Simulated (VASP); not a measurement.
# SrTe (Fm-3m) in VASP: notebook

Aim: see how the results for SrTe move with the level of theory and the settings. Levels: PBE, HSE06. Tasks: single point.

All numbers are computed with VASP 6.6.1; they aren't measurements. Logs are shortened: lines on timing, memory, paths and dates and some standing lists are left out, and cuts for length are marked.

## Step 1: The cell of the first run

Symmetry: Fm-3m, No. 225, cubic system. Conventional cell: a = 6.706 Å, b = 6.706 Å, c = 6.706 Å, α = 90.00°, β = 90.00°, γ = 90.00°. Within 4.4 Å of Sr (site symmetry m-3m) lie 6 Te at 3.35 Å. Within 4.4 Å of Te (site symmetry m-3m) lie 6 Sr at 3.35 Å.

## Step 2: Single point, PBE

INCAR reads:

```
SYSTEM = SrTe
  PREC = Accurate
  ENCUT = 500
  EDIFF = 1E-6
  ISMEAR = -5
  SIGMA = 0.1
  LREAL = .FALSE.
  LASPH = .TRUE.
  NELM = 120
  ALGO = Normal
  ISIF = 2
  LWAVE = .FALSE.
  LCHARG = .FALSE.
  GGA = PE
  NBANDS = 15
  GGA_COMPAT = .FALSE.
```

KPOINTS reads:

```
Automatic mesh
0
G
  4 4 4
  0 0 0
```

POSCAR reads:

```
SrTe
1.0
    0.0000000000      3.3527582052      3.3527582052
    3.3527582052      0.0000000000      3.3527582052
    3.3527582052      3.3527582052      0.0000000000
Sr Te
1 1
Direct
    0.0000000000      0.0000000000      0.0000000000
    0.5000000000      0.5000000000      0.5000000000
```

Potentials or basis: VASP PAW PBE potentials, release 64 (Sr_sv, Te).

Run with:

```sh
> cat potpaw_PBE.64/Sr_sv/POTCAR potpaw_PBE.64/Te/POTCAR > POTCAR
> mpirun -np 1 vasp_std > vasp.out
```

OUTCAR:

```text
SYSTEM = SrTe
   PREC = Accurate
   ENCUT = 500
   EDIFF = 1E-6
   ISMEAR = -5
   LREAL = .FALSE.
   LASPH = .TRUE.
   NELM = 120
   ISIF = 2
   GGA = PE

 ion  position               nearest neighbor table
   1  0.000  0.000  0.000-   2 3.35   2 3.35   2 3.35   2 3.35   2 3.35   2 3.35
   2  0.500  0.500  0.500-   1 3.35   1 3.35   1 3.35   1 3.35   1 3.35   1 3.35

  LATTYP: Found a face centered cubic cell.
 ALAT       =     6.7055164104

  Lattice vectors:

 A1 = (   0.0000000000,   3.3527582052,   3.3527582052)
 A2 = (   3.3527582052,   0.0000000000,   3.3527582052)
 A3 = (   3.3527582052,   3.3527582052,   0.0000000000)

Analysis of symmetry for initial positions (statically):
=====================================================================
 Subroutine PRICEL returns:
 Original cell was already a primitive cell.

 Routine SETGRP: Setting up the symmetry group for a
 face centered cubic supercell.

 Subroutine GETGRP returns: Found 48 space group operations
 (whereof 48 operations were pure point group operations)
 out of a pool of 48 trial point group operations.

The static configuration has the point symmetry O_h .

Analysis of symmetry for dynamics (positions and initial velocities):
=====================================================================
 Subroutine PRICEL returns:
 Original cell was already a primitive cell.

 Routine SETGRP: Setting up the symmetry group for a
 face centered cubic supercell.

 Subroutine GETGRP returns: Found 48 space group operations
 (whereof 48 operations were pure point group operations)
 out of a pool of 48 trial point group operations.

The dynamic configuration has the point symmetry O_h .

 Subroutine INISYM returns: Found 48 space group operations
 (whereof 48 operations are pure point group operations),
 and found     1 'primitive' translations

----------------------------------------------------------------------------------------

                                     Primitive cell

  volume of cell :      75.3766

  direct lattice vectors                    reciprocal lattice vectors
     0.000000000  3.352758205  3.352758205    -0.149130945  0.149130945  0.149130945
     3.352758205  0.000000000  3.352758205     0.149130945 -0.149130945  0.149130945
     3.352758205  3.352758205  0.000000000     0.149130945  0.149130945 -0.149130945

  length of vectors
     4.741516125  4.741516125  4.741516125     0.258302374  0.258302374  0.258302374

  position of ions in fractional coordinates (direct lattice)
[... 75 lines left out ...]
   NELECT =      16.0000    total number of electrons
   NUPDOWN=      -1.0000    fix difference up-down
   EMIN   =  10.00;   EMAX   =-10.00  energy-range for DOS
   EFERMI =   0.00;   METHOD = LEGACY
   ISMEAR =    -5;   SIGMA  =   0.10  broadening in eV -4-tet -1-fermi 0-gaus
   EFERMI_NEDOS =   21; number of points for ismear=-14 and -15
   IALGO  =     38    algorithm
   IMIX   =      4    mixing-type and parameters
     AMIX     =   0.40;   BMIX     =  1.00
     AMIX_MAG =   1.60;   BMIX_MAG =  1.00
  volume/ion in A,a.u.               =      37.69       254.33
  Fermi-wavevector in a.u.,A,eV,Ry     =   0.976568  1.845446 12.975679  0.953686
  Thomas-Fermi vector in A             =   2.107197
   LORBIT       =      0    0 simple, 1 ext, 2 COOP (PROOUT), +10 PAW based schemes
   GGA     = PE    functional components
   LHFCALC =     F    Hartree Fock is set to
   AEXX    =    0.0000 exact exchange contribution
   IVDW    =     0    specifies the selected vdW correction
   LEPSILON=     F    determine dielectric tensor
   LRPA    =     F    only Hartree local field effects (RPA)
 non-spin polarized calculation
 Fermi weights with tetrahedron method with Bloechl corrections
  energy-cutoff  :      500.00
  volume of cell :       75.38
 maximum number of plane-waves:      1924
 NGX is ok and might be reduce to    36

 number of electron      16.0000000 magnetization

 Free energy of the ion-electron system (eV)
  ---------------------------------------------------
  ext. energy  EPLUGINS =         0.00000000
  ---------------------------------------------------
  free energy    TOTEN  =        -8.25443916 eV

  energy without entropy =       -8.25443916  energy(sigma->0) =       -8.25443916

 E-fermi :   2.7919     XC(G=0):  -8.4326

 val. band max:        2.7193171102   @ k =   0.0000   0.0000   0.0000
 cond. band min:       4.4576290950   @ k =   0.5000   0.5000   0.0000
 fundamental gap:      1.7383119847
 Fermi energy:         2.7919008292

 k-point     1 :       0.0000    0.0000    0.0000
  band No.  band energies     occupation
      1     -32.0281      2.00000
      2     -14.0142      2.00000
      3     -14.0142      2.00000
      4     -14.0142      2.00000
      5      -7.1957      2.00000
      6       2.7193      2.00000
      7       2.7193      2.00000
      8       2.7193      2.00000
      9       5.4805      0.00000
     10       5.9988      0.00000
     11       5.9988      0.00000
     12       5.9988      0.00000
     13       6.6238      0.00000
     14       6.6238      0.00000
[... 113 lines left out ...]
      2     -14.0690      2.00000
      3     -14.0690      2.00000
      4     -14.0531      2.00000
      5      -6.6686      2.00000
      6       1.1750      2.00000
      7       1.1750      2.00000
      8       1.2377      2.00000
      9       6.6339      0.00000
     10       6.6339      0.00000
     11       7.1331      0.00000
     12       8.3572      0.00000
     13       8.8131      0.00000
     14      10.2482      0.00000
     15      10.8329      0.00000

------------------------ aborting loop because EDIFF is reached ----------------------------------------

  FORCE on cell =-STRESS in cart. coord.  units (eV):
  Direction    XX          YY          ZZ          XY          YZ          ZX
  --------------------------------------------------------------------------------------
  -------------------------------------------------------------------------------------
  Total        0.1663500      0.1663500      0.1663500     -0.0000000     -0.0000000      0.0000000
  in kB        3.5358735      3.5358735      3.5358735     -0.0000000     -0.0000000      0.0000000
  external PRESSURE =       3.5358735 kB  Pullay stress =       0.0000000 kB

 VOLUME and BASIS-vectors are now :
 -----------------------------------------------------------------------------
  energy-cutoff  :      500.00
  volume of cell :       75.38
      direct lattice vectors                 reciprocal lattice vectors
     0.000000000  3.352758205  3.352758205    -0.149130945  0.149130945  0.149130945
     3.352758205  0.000000000  3.352758205     0.149130945 -0.149130945  0.149130945
     3.352758205  3.352758205  0.000000000     0.149130945  0.149130945 -0.149130945

 POSITION                                       TOTAL-FORCE (eV/Angst)
 -----------------------------------------------------------------------------------
      0.00000      0.00000      0.00000         0.000000     -0.000000     -0.000000
      3.35276      3.35276      3.35276        -0.000000      0.000000      0.000000
 -----------------------------------------------------------------------------------
    total drift:                                0.000000      0.000000      0.000000

  FREE ENERGIE OF THE ION-ELECTRON SYSTEM (eV)
  ---------------------------------------------------
  free  energy   TOTEN  =        -8.2544391610 eV

  energy  without entropy=       -8.2544391610  energy(sigma->0) =       -8.25443916
```

OSZICAR:

```text
N       E                     dE             d eps       ncg     rms          rms(c)
DAV:   1     0.658100358976E+02    0.65810E+02   -0.65468E+03   240   0.888E+02
DAV:   2    -0.454054915473E+01   -0.70351E+02   -0.66080E+02   331   0.179E+02
DAV:   3    -0.824241242500E+01   -0.37019E+01   -0.36825E+01   373   0.346E+01
DAV:   4    -0.834949524129E+01   -0.10708E+00   -0.10705E+00   314   0.543E+00
DAV:   5    -0.835246459067E+01   -0.29693E-02   -0.29693E-02   350   0.762E-01    0.145E+01
DAV:   6    -0.824948283311E+01    0.10298E+00   -0.13891E-01   282   0.212E+00    0.865E+00
DAV:   7    -0.825401875152E+01   -0.45359E-02   -0.17595E-01   304   0.259E+00    0.111E+00
DAV:   8    -0.825402936992E+01   -0.10618E-04   -0.20857E-02   247   0.694E-01    0.393E-01
DAV:   9    -0.825417909735E+01   -0.14973E-03   -0.92465E-04   282   0.203E-01    0.175E-01
DAV:  10    -0.825441653385E+01   -0.23744E-03   -0.17743E-04   254   0.769E-02    0.389E-02
DAV:  11    -0.825443861014E+01   -0.22076E-04   -0.22293E-05   297   0.245E-02    0.413E-02
DAV:  12    -0.825443916096E+01   -0.55082E-06   -0.79612E-06   289   0.131E-02
   1 F= -.82544392E+01 E0= -.82544392E+01  d E =0.000000E+00
```

stdout:

```text
POSCAR found type information on POSCAR SrTe
 POSCAR found :  2 types and       2 ions
 scaLAPACK will be used
 LDA part: xc-table for (Slater+PW92), standard interpolation
 POSCAR, INCAR and KPOINTS ok, starting setup
 FFT: planning ... GRIDC
 FFT: planning ... GRID_SOFT
 FFT: planning ... GRID
 WAVECAR not read
 entering main loop
```

Run time: 15 s. Hardware: 1 thread of Intel Xeon 6975P-C (Granite Rapids), shared host; peak memory 0.2 GiB.

Results:

```yaml
Free_energy: -8.2544 eV
Pressure: 0.4 GPa
Band_gap_on_the_k_mesh: 1.74 eV (least direct gap 2.47 eV)
```

Levels at points of the mesh, in eV from the valence-band top:
| k point | band 4 | band 5 | band 6 | band 7 | band 8 | band 9 | band 10 | band 11 | band 12 | band 13 |
| --- | --- | --- | --- | --- | --- | --- | --- | --- | --- | --- |
| (0.00, 0.00, 0.00) | -16.73 | -9.92 | 0.00 | 0.00 | 0.00 | 2.76 | 3.28 | 3.28 | 3.28 | 3.90 |
| (0.50, 0.00, 0.00) | -16.74 | -9.31 | -2.77 | -1.07 | -1.07 | 3.85 | 5.11 | 5.29 | 5.29 | 6.63 |
| (0.50, 0.50, 0.00) | -16.77 | -9.48 | -1.95 | -0.73 | -0.73 | 1.74 | 3.83 | 4.78 | 6.01 | 6.08 |

Caveat: spin-orbit coupling is left out, which moves the levels of the heavy elements. A k mesh can miss the band edges.

## Step 3: Single point, HSE06

POSCAR is that of step 2.

INCAR.step1 reads:

```
PREC     = Accurate       # precision mode
ENCUT    = 400            # plane-wave cutoff, eV
EDIFF    = 1E-5           # SCF threshold, eV
ISMEAR   = 0              # smearing method
SIGMA    = 0.01           # smearing width, eV
LREAL    = F              # projectors in reciprocal space
LASPH    = T              # aspherical terms in the spheres
NELM     = 120            # most SCF steps
ALGO     = Normal         # electronic algorithm
ISIF     = 2              # what is computed and relaxed
LWAVE    = T              # write WAVECAR
NBANDS   = 15             # bands
GGA      = PE             # functional
GGA_COMPAT= F
```

INCAR.step2 reads:

```
PREC     = Accurate       # precision mode
ENCUT    = 400            # plane-wave cutoff, eV
EDIFF    = 1E-6           # SCF threshold, eV
ISMEAR   = 0              # smearing method
SIGMA    = 0.01           # smearing width, eV
LREAL    = F              # projectors in reciprocal space
LASPH    = T              # aspherical terms in the spheres
NELM     = 120            # most SCF steps
ALGO     = Normal         # electronic algorithm
ISIF     = 2              # what is computed and relaxed
LWAVE    = F              # write WAVECAR
LCHARG   = T              # write CHGCAR
GGA      = PE             # functional
LHFCALC  = T              # exact exchange
HFSCREEN = 0.2079         # screening, 1/A
PRECFOCK = Normal       
LELF     = T              # ELF
LVHAR    = T            
NBANDS   = 15             # bands
ISTART   = 1            
GGA_COMPAT= F
```

KPOINTS reads:

```
regular mesh
0
Gamma
  2 2 2
```

Potentials or basis: VASP PAW PBE potentials, release 64 (Sr_sv, Te).

Run with:

```sh
> cat potpaw_PBE.64/Sr_sv/POTCAR potpaw_PBE.64/Te/POTCAR > POTCAR
> cp INCAR.step1 INCAR
> mpirun -np 1 vasp_std > vasp.out
> cp INCAR.step2 INCAR
> mpirun -np 1 vasp_std > vasp.out
```

Wall time 49 s (1 thread of Intel Xeon 6975P-C (Granite Rapids), shared host); peak memory 0.27 GiB.

Results (log left out):

```yaml
Free_energy: -8.9668 eV
Pressure: 1.5 GPa
Band_gap_on_the_k_mesh: 2.51 eV (least direct gap 3.31 eV)
```

Levels at points of the mesh, in eV from the valence-band top:
| k point | band 6 | band 7 | band 8 | band 9 | band 10 | band 11 |
| --- | --- | --- | --- | --- | --- | --- |
| (0.00, 0.00, 0.00) | 0.00 | 0.00 | 0.00 | 3.63 | 4.15 | 4.15 |
| (0.50, 0.00, 0.00) | -2.94 | -1.13 | -1.13 | 4.64 | 6.16 | 6.36 |
| (0.50, 0.50, 0.00) | -2.10 | -0.79 | -0.79 | 2.51 | 4.68 | 5.75 |

Caveat: the k points lie up to 0.81 Å⁻¹ apart; the PAW data sets were made with another functional, which shifts forces and pressure a little; spin-orbit coupling is left out, which moves the levels of the heavy elements. A k mesh can miss the band edges.

## Step 4: Single point, HSE06

POSCAR is that of step 3.

INCAR.step1 reads:

```
SYSTEM = SrTe
  ALGO = Normal
  EDIFF = 1E-5
  ENCUT = 400
  GGA = PE
  GGA_COMPAT = .False.
  ISIF = 2
  ISMEAR = 0
  LASPH = .True.
  LCHARG = .False.
  LREAL = .False.
  LWAVE = .True.
  NBANDS = 15
  NELM = 120
  PREC = Accurate
  SIGMA = 0.01
```

INCAR.step2 reads:

```
SYSTEM = SrTe
  ALGO = Normal
  EDIFF = 1E-6
  ENCUT = 400
  GGA = PE
  GGA_COMPAT = .False.
  HFSCREEN = 0.2079
  ISIF = 2
  ISMEAR = 0
  ISTART = 1
  LASPH = .True.
  LCHARG = .False.
  LHFCALC = .True.
  LREAL = .False.
  LWAVE = .False.
  NBANDS = 15
  NELM = 120
  PREC = Accurate
  PRECFOCK = Normal
  SIGMA = 0.01
```

KPOINTS reads:

```
k-points
0
Gamma
  2 2 2
  0 0 0
```

Run with:

```sh
> cat potpaw_PBE.64/Sr_sv/POTCAR potpaw_PBE.64/Te/POTCAR > POTCAR
> cp INCAR.step1 INCAR
> mpirun -np 1 vasp_std > vasp.out
> cp INCAR.step2 INCAR
> mpirun -np 1 vasp_std > vasp.out
```

Wall time 50 s (1 thread of Intel Xeon 6975P-C (Granite Rapids), shared host); peak memory 0.26 GiB.

The run converged. Its results:

| Property | Result |
| --- | --- |
| Free energy | -8.9668 eV |
| Pressure | 1.5 GPa |
| Band gap on the k mesh | 2.51 eV (least direct gap 3.31 eV) |

Levels at points of the mesh, in eV from the valence-band top:
```csv
k point,band 6,band 7,band 8,band 9,band 10,band 11
"(0.00, 0.00, 0.00)",0.00,0.00,0.00,3.63,4.15,4.15
"(0.50, 0.00, 0.00)",-2.94,-1.13,-1.13,4.64,6.16,6.36
"(0.50, 0.50, 0.00)",-2.10,-0.79,-0.79,2.51,4.68,5.75
```

Caveat: the k points lie up to 0.81 Å⁻¹ apart; the PAW data sets were made with another functional, which shifts forces and pressure a little; spin-orbit coupling is left out, which moves the levels of the heavy elements. A k mesh can miss the band edges.
